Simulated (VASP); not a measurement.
# KTaO3 (P1) in VASP: single point with r2SCAN

Aim: the single point of KTaO3 with r2SCAN.

Program: VASP 6.6.1. These are calculated values, not measurements. Logs are shortened: lines on timing, memory, paths and dates and some standing lists are left out, and cuts for length are marked.

## Step 1: The cell of the first run

The typed cell holds 5 atoms: a = 4.020 Å, b = 3.990 Å, c = 4.021 Å, α = 89.97°, β = 91.66°, γ = 89.68°.

## Step 2: Single point, r2SCAN (atoms moved at random and the cell strained at random)

POSCAR reads:

```
KTaO3
1.0
    4.0191318229      0.0110422889     -0.0582214049
    0.0110422889      3.9896799118      0.0012102652
   -0.0582214049      0.0012102652      4.0210642497
K Ta O
1 1 3
Direct
    0.0392456806      0.0036467675     -0.0121299778
    0.4255194097      0.5319177644      0.4977103816
    0.0054187927      0.4931073349      0.4651842012
    0.5261087280      0.4569635409      0.0212218730
    0.5037073890      0.0143645922      0.5280135220
```

INCAR.step1 reads:

```
SYSTEM = KTaO3
  PREC = Accurate
  ENCUT = 520
  ISMEAR = 0
  SIGMA = 0.05
  LREAL = .FALSE.
  LASPH = .TRUE.
  NELM = 80
  NBANDS = 27
  GGA = PE
  ALGO = Normal
  EDIFF = 1E-4
  LWAVE = .TRUE.
  LCHARG = .FALSE.
```

INCAR.step2 reads:

```
SYSTEM = KTaO3
  PREC = Accurate
  ENCUT = 520
  EDIFF = 1E-6
  ISMEAR = 0
  SIGMA = 0.05
  LREAL = .FALSE.
  LASPH = .TRUE.
  NELM = 80
  ALGO = Normal
  ISIF = 2
  LWAVE = .FALSE.
  LCHARG = .FALSE.
  METAGGA = R2SCAN
  LMIXTAU = .TRUE.
  NBANDS = 27
  ISTART = 1
```

KPOINTS reads:

```
regular mesh
0
G
  6 6 6
  0 0 0
```

Potentials or basis: VASP PAW PBE potentials, release 64 (K_sv, Ta_pv, O).

Started as:

```bash
$ cat potpaw_PBE.64/K_sv/POTCAR potpaw_PBE.64/Ta_pv/POTCAR potpaw_PBE.64/O/POTCAR > POTCAR
$ cp INCAR.step1 INCAR
$ mpirun -np 1 vasp_std > vasp.out
$ cp INCAR.step2 INCAR
$ mpirun -np 1 vasp_std > vasp.out
```

OUTCAR:

```text
SYSTEM = KTaO3
   PREC = Accurate
   ENCUT = 520
   EDIFF = 1E-6
   ISMEAR = 0
   LREAL = .FALSE.
   LASPH = .TRUE.
   NELM = 80
   ISIF = 2
   METAGGA = R2SCAN
   ISTART = 1

 ion  position               nearest neighbor table
   1  0.039  0.004  0.988-   5 2.67   4 2.67   4 2.74   3 2.74   5 2.80   3 2.80   5 2.82   3 2.87
                             2 3.15   2 3.16   2 3.30   2 3.31   2 3.65
   2  0.426  0.532  0.498-   3 1.70   5 1.96   4 1.99   5 2.09   4 2.15   3 2.34   1 3.15   1 3.16
                             1 3.30   1 3.31   1 3.65
   3  0.005  0.493  0.465-   2 1.70   2 2.34   1 2.74   1 2.80   1 2.87
   4  0.526  0.457  0.021-   2 1.99   2 2.15   1 2.67   1 2.74
   5  0.504  0.014  0.528-   2 1.96   2 2.09   1 2.67   1 2.80   1 2.82

  LATTYP: Found a triclinic cell.
 ALAT       =     8.9148274497
 B/A-ratio  =     1.0025453010
 C/A-ratio  =     1.3324505096
 COS(alpha) =     0.0004353568
 COS(beta)  =     0.5924241279
 COS(gamma) =     0.8029996550

  Lattice vectors:

 A1 = (  -3.9970472451,   7.9683175347,   0.0606419353)
 A2 = (  -0.0361368271,   7.9805700888,   4.0234847801)
 A3 = (  -7.9107785471,   3.9651748036,  -7.9244754244)

Analysis of symmetry for initial positions (statically):
=====================================================================
 Subroutine PRICEL returns:
 Original cell was already a primitive cell.

 Routine SETGRP: Setting up the symmetry group for a
 triclinic supercell.

 Subroutine GETGRP returns: Found  1 space group operations
 (whereof  1 operations were pure point group operations)
 out of a pool of  2 trial point group operations.

The static configuration has the point symmetry C_1 .

Analysis of symmetry for dynamics (positions and initial velocities):
=====================================================================
 Subroutine PRICEL returns:
 Original cell was already a primitive cell.

 Routine SETGRP: Setting up the symmetry group for a
 triclinic supercell.

 Subroutine GETGRP returns: Found  1 space group operations
 (whereof  1 operations were pure point group operations)
 out of a pool of  2 trial point group operations.

The dynamic configuration has the point symmetry C_1 .

 Subroutine INISYM returns: Found  1 space group operations
 (whereof  1 operations are pure point group operations),
 and found     1 'primitive' translations

----------------------------------------------------------------------------------------

                                     Primitive cell

  volume of cell :      64.4639

  direct lattice vectors                    reciprocal lattice vectors
     4.019131823  0.011042289 -0.058221405     0.248864049 -0.000689877  0.003603536
     0.011042289  3.989679912  0.001210265    -0.000689877  0.250648609 -0.000085429
    -0.058221405  0.001210265  4.021064250     0.003603536 -0.000085429  0.248742583

  length of vectors
     4.019568668  3.989695376  4.021485907     0.248891094  0.250649573  0.248768698

  position of ions in fractional coordinates (direct lattice)
     0.039245681  0.003646768  0.987870022
     0.425519410  0.531917764  0.497710382
     0.005418793  0.493107335  0.465184201
     0.526108728  0.456963541  0.021221873
     0.503707389  0.014364592  0.528013522

  ion indices of the primitive-cell ions
   primitive index   ion index
                 1           1
                 2           2
                 3           3
                 4           4
                 5           5

----------------------------------------------------------------------------------------

 KPOINTS: regular mesh

Automatic generation of k-mesh.
 Grid dimensions read from file:
 generate k-points for:    6    6    6

 Generating k-lattice:

  Cartesian coordinates                     Fractional coordinates (reciprocal lattice)
     0.041477342 -0.000114980  0.000600589     0.166666667  0.000000000  0.000000000
    -0.000114980  0.041774768 -0.000014238    -0.000000000  0.166666667 -0.000000000
     0.000600589 -0.000014238  0.041457097     0.000000000  0.000000000  0.166666667

  Length of vectors
     0.041481849  0.041774929  0.041461450

  Shift w.r.t. Gamma in fractional coordinates (k-lattice)
     0.000000000  0.000000000  0.000000000

 Subroutine IBZKPT returns following result:
 ===========================================

 Found    112 irreducible k-points:

 Following reciprocal coordinates:
            Coordinates               Weight
  0.000000  0.000000  0.000000      1.000000
  0.166667 -0.000000 -0.000000      2.000000
  0.333333 -0.000000  0.000000      2.000000
  0.500000  0.000000  0.000000      1.000000
  0.000000  0.166667  0.000000      2.000000
  0.166667  0.166667 -0.000000      2.000000
[... 16 lines left out ...]
  0.333333 -0.000000  0.166667      2.000000
  0.500000 -0.000000  0.166667      2.000000
 [... further k-points ...]
   k-points           NKPTS =    112   k-points in BZ     NKDIM =    112   number of bands    NBANDS=     27
   number of dos      NEDOS =    301   number of ions     NIONS =      5
   total plane-waves  NPLWV =  27000
   dimension x,y,z NGX =    30 NGY =   30 NGZ =   30
   dimension x,y,z NGXF=    60 NGYF=   60 NGZF=   60
   ions per type =               1   1   3
   NGX,Y,Z   is equivalent  to a cutoff of  12.41, 12.50, 12.40 a.u.
   NGXF,Y,Z  is equivalent  to a cutoff of  24.82, 25.00, 24.80 a.u.
 SYSTEM =  KTaO3
   PREC   = accura    normal or accurate (medium, high low for compatibility)
   ISTART =      1    job   : 0-new  1-cont  2-samecut
   ICHARG =      0    charge: 1-file 2-atom 10-const
   ISPIN  =      1    spin polarized calculation?
   LNONCOLLINEAR =      F non collinear calculations
   LSORBIT =      F    spin-orbit coupling
   LASPH  =      T    aspherical Exc in radial PAW
   ENCUT  =  520.0 eV  38.22 Ry    6.18 a.u.   7.47  7.42  7.48*2*pi/ulx,y,z
   NELM   =     80;   NELMIN=  2; NELMDL=  0     # of ELM steps
   EDIFF  = 0.1E-05   stopping-criterion for ELM
   LREAL  =      F    real-space projection
   EDIFFG = 0.1E-04   stopping-criterion for IOM
   NSW    =      0    number of steps for IOM
   IBRION =     -1    ionic relax: 0-MD 1-quasi-New 2-CG
   NFREE  =      0    steps in history (QN), initial steepest desc. (CG)
   ISIF   =      2    stress and relaxation
   ISYM   =      2    0-nonsym 1-usesym 2-fastsym
   POTIM  = 0.5000    time-step for ionic-motion
   TEBEG  =    0.0;   TEEND  =   0.0 temperature during run
   PSTRESS=    0.0 pullay stress
   NELECT =      38.0000    total number of electrons
   NUPDOWN=      -1.0000    fix difference up-down
   EMIN   =  10.00;   EMAX   =-10.00  energy-range for DOS
   EFERMI =   0.00;   METHOD = LEGACY
   ISMEAR =     0;   SIGMA  =   0.05  broadening in eV -4-tet -1-fermi 0-gaus
   EFERMI_NEDOS =   21; number of points for ismear=-14 and -15
   IALGO  =     38    algorithm
   IMIX   =      4    mixing-type and parameters
     AMIX     =   0.40;   BMIX     =  1.00
     AMIX_MAG =   1.60;   BMIX_MAG =  1.00
  volume/ion in A,a.u.               =      12.89        87.00
  Fermi-wavevector in a.u.,A,eV,Ry     =   1.372662  2.593956 25.636126  1.884202
  Thomas-Fermi vector in A             =   2.498249
   LORBIT       =      0    0 simple, 1 ext, 2 COOP (PROOUT), +10 PAW based schemes
   METAGGA = R2SCAN    functional components
   LHFCALC =     F    Hartree Fock is set to
   AEXX    =    0.0000 exact exchange contribution
   IVDW    =     0    specifies the selected vdW correction
   LEPSILON=     F    determine dielectric tensor
   LRPA    =     F    only Hartree local field effects (RPA)
 non-spin polarized calculation
 Gauss-broadening in eV      SIGMA  =   0.05
  energy-cutoff  :      520.00
  volume of cell :       64.46
 maximum number of plane-waves:      1761
 NGX is ok and might be reduce to    30

 number of electron      38.0000006 magnetization

 Free energy of the ion-electron system (eV)
  ---------------------------------------------------
  ext. energy  EPLUGINS =         0.00000000
  ---------------------------------------------------
  free energy    TOTEN  =       -85.96305558 eV

  energy without entropy =      -85.96305558  energy(sigma->0) =      -85.96305558

 E-fermi :   1.9510     XC(G=0): -11.4335

 val. band max:        1.6598642289   @ k =   0.5000   0.5000   0.5000
 cond. band min:       4.6743678596   @ k =   0.0000   0.0000   0.0000
 fundamental gap:      3.0145036306
 Fermi energy:         1.9509703263

 k-point     1 :       0.0000    0.0000    0.0000
  band No.  band energies     occupation
      1     -34.1266      2.00000
      2     -33.5690      2.00000
      3     -33.5473      2.00000
      4     -27.3430      2.00000
      5     -17.3128      2.00000
      6     -16.4134      2.00000
[... 19 lines left out ...]
     26       9.8492      0.00000
     27      10.1411      0.00000

 k-point     2 :       0.1667   -0.0000   -0.0000
  band No.  band energies     occupation
      1     -34.1481      2.00000
      2     -33.5683      2.00000
      3     -33.5466      2.00000
      4     -27.3371      2.00000
      5     -17.1284      2.00000
      6     -16.4154      2.00000
[... 19 lines left out ...]
     26      10.2492      0.00000
     27      10.8673      0.00000

 k-point     3 :       0.3333   -0.0000    0.0000
  band No.  band energies     occupation
      1     -34.1905      2.00000
      2     -33.5668      2.00000
      3     -33.5451      2.00000
      4     -27.3252      2.00000
      5     -16.8087      2.00000
      6     -16.3394      2.00000
[... 19 lines left out ...]
     26      10.8588      0.00000
     27      12.2655      0.00000

 k-point     4 :       0.5000    0.0000    0.0000
  band No.  band energies     occupation
      1     -34.2114      2.00000
      2     -33.5660      2.00000
      3     -33.5443      2.00000
      4     -27.3193      2.00000
      5     -16.7236      2.00000
      6     -16.2071      2.00000
[... 19 lines left out ...]
     26      11.1530      0.00000
     27      12.5163      0.00000

 k-point     5 :       0.0000    0.1667    0.0000
  band No.  band energies     occupation
      1     -34.1258      2.00000
      2     -33.5929      2.00000
      3     -33.5468      2.00000
      4     -27.3363      2.00000
      5     -17.2831      2.00000
      6     -16.2671      2.00000
[... 19 lines left out ...]
     26      10.1861      0.00000
     27      10.5892      0.00000

 k-point     6 :       0.1667    0.1667   -0.0000
  band No.  band energies     occupation
      1     -34.1472      2.00000
      2     -33.5920      2.00000
      3     -33.5461      2.00000
      4     -27.3312      2.00000
      5     -17.0758      2.00000
      6     -16.2942      2.00000
[... 444 lines left out ...]
      1     -34.1258      2.00000
      2     -33.5718      2.00000
      3     -33.5629      2.00000
      4     -27.3366      2.00000
      5     -17.3018      2.00000
      6     -16.3944      2.00000
[... 19 lines left out ...]
     26      10.1942      0.00000
     27      10.4620      0.00000

 k-point    22 :       0.1667    0.0000    0.1667
  band No.  band energies     occupation
      1     -34.1473      2.00000
      2     -33.5711      2.00000
      3     -33.5621      2.00000
      4     -27.3311      2.00000
      5     -17.1039      2.00000
      6     -16.4033      2.00000
[... 19 lines left out ...]
     26      10.5434      0.00000
     27      11.0619      0.00000

 k-point    23 :       0.3333   -0.0000    0.1667
  band No.  band energies     occupation
      1     -34.1895      2.00000
      2     -33.5696      2.00000
      3     -33.5604      2.00000
      4     -27.3206      2.00000
      5     -16.7432      2.00000
      6     -16.3488      2.00000
[... 19 lines left out ...]
     26      11.1710      0.00000
     27      12.4560      0.00000

 k-point    24 :       0.5000   -0.0000    0.1667
  band No.  band energies     occupation
      1     -34.2104      2.00000
      2     -33.5689      2.00000
      3     -33.5596      2.00000
      4     -27.3157      2.00000
      5     -16.6464      2.00000
      6     -16.2163      2.00000
[... 19 lines left out ...]
     26      11.4467      0.00000
     27      12.7064      0.00000

 [... further k-points ...]
[... 5 lines left out ...]
  --------------------------------------------------------------------------------------
  -------------------------------------------------------------------------------------
  Total       11.1393849     -0.1058690     -1.6375482      0.2140939     -0.0363176      1.1299459
  in kB      276.8566309     -2.6312522    -40.6993824      5.3210588     -0.9026330     28.0835088
  external PRESSURE =      77.8419987 kB  Pullay stress =       0.0000000 kB

 VOLUME and BASIS-vectors are now :
 -----------------------------------------------------------------------------
  energy-cutoff  :      520.00
  volume of cell :       64.46
      direct lattice vectors                 reciprocal lattice vectors
     4.019131823  0.011042289 -0.058221405     0.248864049 -0.000689877  0.003603536
     0.011042289  3.989679912  0.001210265    -0.000689877  0.250648609 -0.000085429
    -0.058221405  0.001210265  4.021064250     0.003603536 -0.000085429  0.248742583

 POSITION                                       TOTAL-FORCE (eV/Angst)
 -----------------------------------------------------------------------------------
      0.10026      0.01618      3.97001        -1.258400      0.222531      0.142342
      1.68711      2.12748      1.97719         7.968306     -0.720456      0.243806
      0.00014      1.96796      1.87082        -5.015195      0.227319      0.565472
      2.11831      1.82897      0.05526        -1.154551      1.446420     -0.729833
      1.99388      0.06351      2.09387        -0.540160     -1.175815     -0.221787
 -----------------------------------------------------------------------------------
    total drift:                                0.000145     -0.001092     -0.001150

  FREE ENERGIE OF THE ION-ELECTRON SYSTEM (eV)
  ---------------------------------------------------
  free  energy   TOTEN  =       -85.9630555809 eV

  energy  without entropy=      -85.9630555809  energy(sigma->0) =      -85.96305558
```

Wall time 7 min (1 thread of Intel Xeon Platinum 8488C (Sapphire Rapids), shared host); peak memory 0.31 GiB.

What came out:

```yaml
Free_energy: -85.9631 eV
Pressure: 7.8 GPa
Largest_force: 8.005 eV/Å
Band_gap_on_the_k_mesh: 3.01 eV (least direct gap 3.85 eV)
```

Forces in eV/Å, atoms in the order of the input:
```
K   -1.258  0.223  0.142
Ta   7.968 -0.720  0.244
O   -5.015  0.227  0.565
O   -1.155  1.446 -0.730
O   -0.540 -1.176 -0.222
```

Caveat: the cell differs from its parent crystal (atoms moved at random and the cell strained at random); the stress differs along the axes, from -4 to 28 GPa; the PAW data sets were made with another functional, which shifts forces and pressure a little; spin-orbit coupling is left out, which moves the levels of the heavy elements.
